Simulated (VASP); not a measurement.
# Ir (Fm-3m) in VASP: a series of runs, part 2 of 2

VASP 6.6.1. Earlier steps stand in the parts before.

## Step 3: Single point, PBE+D3(BJ)

This run uses another cell than the first one, of 14.16 Å³/atom.

INCAR reads:

```
  PREC = Accurate
  ENCUT = 500
  EDIFF = 1E-6
  ISMEAR = 0
  SIGMA = 0.1
  LREAL = False
  LASPH = True
  NELM = 120
  ALGO = Normal
  ISIF = 2
  LWAVE = False
  LCHARG = False
  GGA = PE
  IVDW = 12
  NBANDS = 10
  GGA_COMPAT = False
```

KPOINTS reads:

```
regular mesh
0
Gamma
  18 18 18
```

POSCAR reads:

```
Ir
1.0
    0.0000000000      1.9200980766      1.9200980766
    1.9200980766      0.0000000000      1.9200980766
    1.9200980766      1.9200980766      0.0000000000
Ir
1
Direct
    0.0000000000      0.0000000000      0.0000000000
```

Potentials or basis: VASP PAW PBE potentials, release 64 (Ir).

Command:

```sh
cat potpaw_PBE.64/Ir/POTCAR > POTCAR
mpirun -np 1 vasp_std > vasp.out
```

OUTCAR:

```text
PREC = Accurate
   ENCUT = 500
   EDIFF = 1E-6
   ISMEAR = 0
   LREAL = False
   LASPH = True
   NELM = 120
   ISIF = 2
   GGA = PE
   IVDW = 12
 IVDW          = 12

 ion  position               nearest neighbor table
   1  0.000  0.000  0.000-

  LATTYP: Found a face centered cubic cell.
 ALAT       =     3.8401961532

  Lattice vectors:

 A1 = (   0.0000000000,   1.9200980766,   1.9200980766)
 A2 = (   1.9200980766,   0.0000000000,   1.9200980766)
 A3 = (   1.9200980766,   1.9200980766,   0.0000000000)

Analysis of symmetry for initial positions (statically):
=====================================================================
 Subroutine PRICEL returns:
 Original cell was already a primitive cell.

 Routine SETGRP: Setting up the symmetry group for a
 face centered cubic supercell.

 Subroutine GETGRP returns: Found 48 space group operations
 (whereof 48 operations were pure point group operations)
 out of a pool of 48 trial point group operations.

The static configuration has the point symmetry O_h .

Analysis of symmetry for dynamics (positions and initial velocities):
=====================================================================
 Subroutine PRICEL returns:
 Original cell was already a primitive cell.

 Routine SETGRP: Setting up the symmetry group for a
 face centered cubic supercell.

 Subroutine GETGRP returns: Found 48 space group operations
 (whereof 48 operations were pure point group operations)
 out of a pool of 48 trial point group operations.

The dynamic configuration has the point symmetry O_h .

 Subroutine INISYM returns: Found 48 space group operations
 (whereof 48 operations are pure point group operations),
 and found     1 'primitive' translations

----------------------------------------------------------------------------------------

[... 112 lines left out ...]
  Fermi-wavevector in a.u.,A,eV,Ry     =   1.407631  2.660037 26.958937  1.981426
  Thomas-Fermi vector in A             =   2.529871
   LORBIT       =      0    0 simple, 1 ext, 2 COOP (PROOUT), +10 PAW based schemes
   GGA     = PE    functional components
   LHFCALC =     F    Hartree Fock is set to
   AEXX    =    0.0000 exact exchange contribution
   IVDW    =    12    specifies the selected vdW correction
   LEPSILON=     F    determine dielectric tensor
   LRPA    =     F    only Hartree local field effects (RPA)
 non-spin polarized calculation
 Gauss-broadening in eV      SIGMA  =   0.10
  energy-cutoff  :      500.00
  volume of cell :       14.16
 maximum number of plane-waves:       370
   NGX =  9   NGY =  9   NGZ =  9

 number of electron       9.0000000 magnetization

 Free energy of the ion-electron system (eV)
  ---------------------------------------------------
  ext. energy  EPLUGINS =         0.00000000
  ---------------------------------------------------
  free energy    TOTEN  =        -8.84327898 eV

  energy without entropy =       -8.83816432  energy(sigma->0) =       -8.84072165

 E-fermi :  10.4287     XC(G=0): -13.9836

 val. band max:       10.4241074603   @ k =   0.5000   0.2222   0.1111
 cond. band min:      10.4346415047   @ k =   0.3333   0.1111   0.0556
 fundamental gap:      0.0105340444
 Fermi energy:        10.4286730017

 k-point     1 :       0.0000    0.0000    0.0000
  band No.  band energies     occupation
      1      -0.7183      2.00000
      2       6.5124      2.00000
      3       6.5124      2.00000
      4       6.5124      2.00000
      5       9.1982      2.00000
      6       9.1982      2.00000
      7      24.7197      0.00000
      8      30.3019      0.00000
      9      30.3019      0.00000
     10      30.3019      0.00000
[... 287 lines left out ...]
 k-point    24 :      -0.2222    0.0556    0.0000
  band No.  band energies     occupation
      1       1.4954      2.00000
      2       5.8473      2.00000
      3       6.9678      2.00000
      4       7.0598      2.00000
      5       8.9101      2.00000
      6       9.7693      2.00000
      7      24.5585      0.00000
      8      27.3476      0.00000
      9      32.4484      0.00000
     10      33.6771      0.00000

 [... further k-points ...]

------------------------ aborting loop because EDIFF is reached ----------------------------------------

 Edisp (eV)   -0.73452

 E8    (eV) :    -0.3426

  FORCE on cell =-STRESS in cart. coord.  units (eV):
  Direction    XX          YY          ZZ          XY          YZ          ZX
  --------------------------------------------------------------------------------------
  -------------------------------------------------------------------------------------
  Total       0.05973     0.05973     0.05973     0.00000     0.00000     0.00000
  in kB       6.75980     6.75980     6.75980     0.00000     0.00000     0.00000
  external pressure =        6.76 kB  Pullay stress =        0.00 kB

 VOLUME and BASIS-vectors are now :
 -----------------------------------------------------------------------------
  energy-cutoff  :      500.00
  volume of cell :       14.16
      direct lattice vectors                 reciprocal lattice vectors
     0.000000000  1.920098077  1.920098077    -0.260403365  0.260403365  0.260403365
     1.920098077  0.000000000  1.920098077     0.260403365 -0.260403365  0.260403365
     1.920098077  1.920098077  0.000000000     0.260403365  0.260403365 -0.260403365

 POSITION                                       TOTAL-FORCE (eV/Angst)
 -----------------------------------------------------------------------------------
      0.00000      0.00000      0.00000        -0.000000      0.000000      0.000000
 -----------------------------------------------------------------------------------
    total drift:                                0.000000     -0.000000     -0.000000

  FREE ENERGIE OF THE ION-ELECTRON SYSTEM (eV)
  ---------------------------------------------------
  free  energy   TOTEN  =        -9.5777973645 eV

  energy  without entropy=       -9.5726826976  energy(sigma->0) =       -9.57524003
```

OSZICAR:

```text
N       E                     dE             d eps       ncg     rms          rms(c)
DAV:   1     0.464625605227E+02    0.46463E+02   -0.42629E+03  3932   0.792E+02
DAV:   2    -0.854382761179E+01   -0.55006E+02   -0.52092E+02  4004   0.193E+02
DAV:   3    -0.938960415993E+01   -0.84578E+00   -0.84170E+00  4582   0.290E+01
DAV:   4    -0.939686857615E+01   -0.72644E-02   -0.72633E-02  4412   0.251E+00
DAV:   5    -0.939701248909E+01   -0.14391E-03   -0.14391E-03  4464   0.337E-01    0.152E+01
DAV:   6    -0.893581441025E+01    0.46120E+00   -0.79818E-01  4374   0.110E+01    0.627E+00
DAV:   7    -0.884940642041E+01    0.86408E-01   -0.25903E-01  4636   0.576E+00    0.148E+00
DAV:   8    -0.884544994562E+01    0.39565E-02   -0.22748E-03  4232   0.524E-01    0.840E-01
DAV:   9    -0.884327212972E+01    0.21778E-02   -0.15157E-03  4444   0.541E-01    0.130E-02
DAV:  10    -0.884327860873E+01   -0.64790E-05   -0.85440E-06  5252   0.257E-02    0.214E-02
DAV:  11    -0.884327898313E+01   -0.37440E-06   -0.51455E-07  2718   0.848E-03
   1 F= -.95777974E+01 E0= -.95752400E+01  d E =-.511467E-02
```

It took 34 s on 1 thread of Intel Xeon 8259CL, shared host; peak memory 0.16 GiB.

What came out:

```
Free energy                : -9.5778 eV
Pressure                   : 0.7 GPa
Band gap on the k mesh     : zero (an odd number of electrons rules out a gap without spin polarisation)
Dispersion energy per atom : -0.735 eV
```

Caveat: spin-orbit coupling is left out, which moves the levels of the heavy elements.

## Step 4: Relaxation of cell and atoms, PBE+D3(BJ)

INCAR reads:

```
SYSTEM = Ir
PREC = Accurate
ENCUT = 500
EDIFF = 1E-7
ISMEAR = 0
SIGMA = 0.1
LREAL = .FALSE.
LASPH = .TRUE.
NELM = 120
ALGO = Normal
ISIF = 3
LWAVE = .FALSE.
LCHARG = .FALSE.
GGA = PE
IVDW = 12
IBRION = 2
NSW = 100
EDIFFG = -0.002
GGA_COMPAT = .FALSE.
NELMIN = 4
```

KPOINTS reads:

```
regular mesh
0
G
  18 18 18
  0 0 0
```

POSCAR reads:

```
Ir
1.0
    0.0000000000      1.9269646700      1.9269646700
    1.9269646700      0.0000000000      1.9269646700
    1.9269646700      1.9269646700      0.0000000000
Ir
1
Direct
    0.0000000000      0.0000000000      0.0000000000
```

Potentials or basis: VASP PAW PBE potentials, release 64 (Ir).

Command:

```sh
cat potpaw_PBE.64/Ir/POTCAR > POTCAR
mpirun -np 1 vasp_std > vasp.out
```

OUTCAR:

```text
SYSTEM = Ir
   PREC = Accurate
   ENCUT = 500
   EDIFF = 1E-7
   ISMEAR = 0
   LREAL = .FALSE.
   LASPH = .TRUE.
   NELM = 120
   ISIF = 3
   GGA = PE
   IVDW = 12
   IBRION = 2
   NSW = 100
   EDIFFG = -0.002
   NELMIN = 4
 IVDW          = 12

 ion  position               nearest neighbor table
   1  0.000  0.000  0.000-

  LATTYP: Found a face centered cubic cell.
 ALAT       =     3.8539293400

  Lattice vectors:

 A1 = (   0.0000000000,   1.9269646700,   1.9269646700)
 A2 = (   1.9269646700,   0.0000000000,   1.9269646700)
 A3 = (   1.9269646700,   1.9269646700,   0.0000000000)

Analysis of symmetry for initial positions (statically):
=====================================================================
 Subroutine PRICEL returns:
 Original cell was already a primitive cell.

 Routine SETGRP: Setting up the symmetry group for a
 face centered cubic supercell.

 Subroutine GETGRP returns: Found 48 space group operations
 (whereof 48 operations were pure point group operations)
 out of a pool of 48 trial point group operations.

The static configuration has the point symmetry O_h .

Analysis of symmetry for dynamics (positions and initial velocities):
=====================================================================
 Subroutine PRICEL returns:
 Original cell was already a primitive cell.

 Routine SETGRP: Setting up the symmetry group for a
 face centered cubic supercell.

 Subroutine GETGRP returns: Found 48 space group operations
 (whereof 48 operations were pure point group operations)
 out of a pool of 48 trial point group operations.

The dynamic configuration has the point symmetry O_h .

 Subroutine INISYM returns: Found 48 space group operations
 (whereof 48 operations are pure point group operations),
 and found     1 'primitive' translations

----------------------------------------------------------------------------------------

                                     Primitive cell

[... 94 lines left out ...]
   ISIF   =      3    stress and relaxation
   ISYM   =      2    0-nonsym 1-usesym 2-fastsym
   POTIM  = 0.5000    time-step for ionic-motion
   TEBEG  =    0.0;   TEEND  =   0.0 temperature during run
   PSTRESS=    0.0 pullay stress
   NELECT =       9.0000    total number of electrons
   NUPDOWN=      -1.0000    fix difference up-down
   EMIN   =  10.00;   EMAX   =-10.00  energy-range for DOS
   EFERMI =   0.00;   METHOD = LEGACY
   ISMEAR =     0;   SIGMA  =   0.10  broadening in eV -4-tet -1-fermi 0-gaus
   EFERMI_NEDOS =   21; number of points for ismear=-14 and -15
   IALGO  =     38    algorithm
   IMIX   =      4    mixing-type and parameters
     AMIX     =   0.40;   BMIX     =  1.00
     AMIX_MAG =   1.60;   BMIX_MAG =  1.00
  volume/ion in A,a.u.               =      14.31        96.57
  Fermi-wavevector in a.u.,A,eV,Ry     =   1.402615  2.650559 26.767147  1.967330
  Thomas-Fermi vector in A             =   2.525359
   LORBIT       =      0    0 simple, 1 ext, 2 COOP (PROOUT), +10 PAW based schemes
   GGA     = PE    functional components
   LHFCALC =     F    Hartree Fock is set to
   AEXX    =    0.0000 exact exchange contribution
   IVDW    =    12    specifies the selected vdW correction
   LEPSILON=     F    determine dielectric tensor
   LRPA    =     F    only Hartree local field effects (RPA)
 conjugate gradient relaxation of ions
 non-spin polarized calculation
 Gauss-broadening in eV      SIGMA  =   0.10
  energy-cutoff  :      500.00
  volume of cell :       14.31
 maximum number of plane-waves:       375
   NGX =  9   NGY =  9   NGZ =  9

--------------------------------------- Ionic step        1  -------------------------------------------

 number of electron       9.0000000 magnetization

 Free energy of the ion-electron system (eV)
  ---------------------------------------------------
  ext. energy  EPLUGINS =         0.00000000
  ---------------------------------------------------
  free energy    TOTEN  =        -8.85025533 eV

  energy without entropy =       -8.84503047  energy(sigma->0) =       -8.84764290

------------------------ aborting loop because EDIFF is reached ----------------------------------------

 Edisp (eV)   -0.72638

 E8    (eV) :    -0.3387
[... 186 lines left out ...]
--------------------------------------- Ionic step        6  -------------------------------------------

 number of electron       9.0000000 magnetization

 Free energy of the ion-electron system (eV)
  ---------------------------------------------------
  ext. energy  EPLUGINS =         0.00000000
  ---------------------------------------------------
  free energy    TOTEN  =        -8.84478892 eV

  energy without entropy =       -8.83965626  energy(sigma->0) =       -8.84222259

 E-fermi :  10.3978     XC(G=0): -13.9731

 val. band max:       10.3933224315   @ k =   0.5000   0.2222   0.1111
 cond. band min:      10.4035861394   @ k =   0.3333   0.1111   0.0556
 fundamental gap:      0.0102637079
 Fermi energy:        10.3977505125

 k-point     1 :       0.0000    0.0000    0.0000
  band No.  band energies     occupation
      1      -0.7299      2.00000
      2       6.4922      2.00000
      3       6.4922      2.00000
      4       6.4922      2.00000
      5       9.1705      2.00000
      6       9.1705      2.00000
      7      24.6927      0.00000
      8      30.2644      0.00000
[... 243 lines left out ...]
 k-point    24 :      -0.2222    0.0556    0.0000
  band No.  band energies     occupation
      1       1.4806      2.00000
      2       5.8287      2.00000
      3       6.9466      2.00000
      4       7.0384      2.00000
      5       8.8837      2.00000
      6       9.7403      2.00000
      7      24.5202      0.00000
      8      27.3074      0.00000

 [... further k-points ...]

------------------------ aborting loop because EDIFF is reached ----------------------------------------

 Edisp (eV)   -0.73318

 E8    (eV) :    -0.3419
[... 24 lines left out ...]
  FREE ENERGIE OF THE ION-ELECTRON SYSTEM (eV)
  ---------------------------------------------------
  free  energy   TOTEN  =        -9.5779643997 eV

  energy  without entropy=       -9.5728317375  energy(sigma->0) =       -9.57539807

 reached required accuracy - stopping structural energy minimisation
```

OSZICAR:

```text
N       E                     dE             d eps       ncg     rms          rms(c)
DAV:   1     0.410427214408E+02    0.41043E+02   -0.43127E+03  3184   0.982E+02
DAV:   2    -0.882406636570E+01   -0.49867E+02   -0.47948E+02  3160   0.204E+02
DAV:   3    -0.940527691078E+01   -0.58121E+00   -0.58076E+00  4408   0.297E+01
[... 41 lines left out ...]
DAV:   1    -0.884479400587E+01    0.25342E-03   -0.22253E-04  3328   0.247E-01    0.225E-02
DAV:   2    -0.884478911677E+01    0.48891E-05   -0.12993E-05  3408   0.500E-02    0.798E-03
DAV:   3    -0.884478876773E+01    0.34904E-06   -0.26849E-06  3776   0.208E-02    0.239E-03
DAV:   4    -0.884478891708E+01   -0.14934E-06   -0.57831E-08  1792   0.268E-03    0.149E-04
DAV:   5    -0.884478891769E+01   -0.61584E-09   -0.35421E-09  1560   0.703E-04
   6 F= -.95779644E+01 E0= -.95753981E+01  d E =-.423051E-07
```

CONTCAR:

```text
Ir
   1.00000000000000
     0.0000000000000000    1.9212248643319196    1.9212248643319196
     1.9212248643319196   -0.0000000000000000    1.9212248643319196
     1.9212248643319196    1.9212248643319196    0.0000000000000000
  Ir
     1
Direct
     0.0000000000000000    0.0000000000000000    0.0000000000000000

  0.00000000E+00  0.00000000E+00  0.00000000E+00
```

Wall time 1.7 min (1 thread of Intel Xeon 8259CL, shared host); peak memory 0.16 GiB.

What came out:

```yaml
Free_energy: -9.5780 eV
Relaxed_volume: 14.18 Å³/atom
Relaxed_cell: a = 2.717 Å, b = 2.717 Å, c = 2.717 Å, α = 60.00°, β = 60.00°, γ = 60.00°
Space_group_after_relaxing_to_0.1_Å: Fm-3m (No. 225)
Energy_gained_by_relaxing: 1.3 meV/atom
Ionic_steps: 6
Pressure_after_relaxing: 0.0 GPa
Band_gap_on_the_k_mesh: zero (an odd number of electrons rules out a gap without spin polarisation)
Dispersion_energy_per_atom: -0.733 eV
```

The path:
```
step  energy change (eV)  largest force (eV/Å)  pressure (GPa)  volume (Å³)
   1              0.0000                0.0000           -3.28        14.31
   2              0.0183                0.0000           13.86        13.71
   3             -0.0013                0.0000           -0.03        14.18
   4             -0.0013                0.0000            0.04        14.18
   5             -0.0013                0.0000           -0.11        14.19
   6             -0.0013                0.0000            0.02        14.18
```

Final structure:
```
Ir
1.0
     0.00000    1.92122    1.92122
     1.92122    0.00000    1.92122
     1.92122    1.92122    0.00000
Ir
1
Direct
  0.00000 0.00000 0.00000
```

Caveat: spin-orbit coupling is left out, which moves the levels of the heavy elements.

## Step 5: The runs side by side

```tsv
task	cell	k mesh	gap on the mesh (eV)	pressure (GPa)
single point	a = 2.725 Å, angles 60.0°, 1 atom	8 × 8 × 8	none	-1.9
single point	a = 2.715 Å, angles 60.0°, 1 atom	18 × 18 × 18	none	0.7
relaxation of cell and atoms	relaxed from a = 2.725 Å, angles 60.0°, 1 atom	18 × 18 × 18	none	0.0
```

Alike in all rows: level PBE+D3(BJ); potentials or basis VASP PAW PBE potentials, release 64 (Ir); no spin polarisation; cutoff (eV) 500; smearing gaussian 0.1 eV.

Caveats: spin-orbit coupling is left out, which moves the levels of the heavy elements.

Total energies depend on the potentials used, so only differences within one code and one set of settings carry meaning.

The gap in the log of VASP goes by the Fermi energy; the results here count the filled bands.